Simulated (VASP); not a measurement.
A run of VASP 6.6.1:

The input INCAR:

```
SYSTEM = WS2
ALGO = Normal ; DIPOL = 0.5 0.5 0.500
EDIFF = 1E-6 ; ENCUT = 400
GGA = CA ; GGA_COMPAT = .False.
IDIPOL = 3 ; ISIF = 2
ISMEAR = 0 ; LASPH = .True.
LCHARG = .True. ; LDIPOL = .True.
LELF = .True. ; LREAL = .False.
LVACPOTAV = .True. ; LVHAR = .True.
LWAVE = .False. ; NBANDS = 20
NELM = 120 ; NELMDL = -8
PREC = Accurate ; SIGMA = 0.03
```

KPOINTS

```
k-points
0
Gamma
  12 12 1
  0 0 0
```

Contents of POSCAR:

```
WS2
1.0
    3.1700000000      0.0000000000      0.0000000000
   -1.5850000000      2.7453005300      0.0000000000
    0.0000000000      0.0000000000     17.1400000000
S W
2 1
Direct
    0.6666670000      0.3333330000      0.4084014002
    0.6666670000      0.3333330000      0.5915985998
    0.3333330000      0.6666670000      0.5000000000
```

Potentials or basis: VASP PAW LDA potentials, release 64 (S, W_sv).

The run is started by

```sh
$ cat potpaw_LDA.64/S/POTCAR potpaw_LDA.64/W_sv/POTCAR > POTCAR
$ mpirun -np 1 vasp_std > vasp.out
```

Hardware: 1 thread of Intel Xeon 8481C, with other jobs on the host.

Problem. How long does it take, and how much memory?

Solution. Wall time 52 s on 1 thread of Intel Xeon 8481C (shared host), peak memory 0.21 GiB. Counts: scf iterations 24, k points 19.
